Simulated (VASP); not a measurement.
The system is KH.

```xyz
2
Lattice="0.0000 2.9672 2.8291 2.9672 0.0000 2.8291 2.9672 2.9672 0.0000" Properties=species:S:1:pos:R:3 pbc="T T T"
K     0.0000    0.0000    0.0000
H     2.9672    2.9672    2.8291
```

This cell differs from its parent crystal: biaxial xy strain +4.9%.

Program: VASP 6.6.1. Alike in all runs: task single point; potentials or basis VASP PAW PBE potentials, release 64 (K_sv, H); no spin polarisation; cell as given; cutoff (eV) 520.

Problem. Order these runs on this cell by their band gap on the k mesh, lowest first.
A. level PBE; k mesh 8 × 8 × 8; smearing fermi-dirac 0.02 eV
B. level HSE06; k mesh 6 × 6 × 6; smearing gaussian 0.01 eV; grid for exact exchange (PRECFOCK) Normal; share of exact exchange 0.25; screening parameter 0.2079 1/Å
C. level r2SCAN; k mesh 8 × 8 × 8; smearing gaussian 0.01 eV

Solution. A (3.41 eV), C (3.86 eV), B (4.44 eV).

A k mesh can miss the band edges.

Wall-clock times with 2 atoms in the input: PBE single point, 26 s; r2SCAN single point, 70 s; HSE06 single point, 19 min. They ran on one MPI rank of Intel Xeon 6975P-C (Granite Rapids). Each time covers all that its run computed. The hosts were shared with other jobs, which can slow a run.
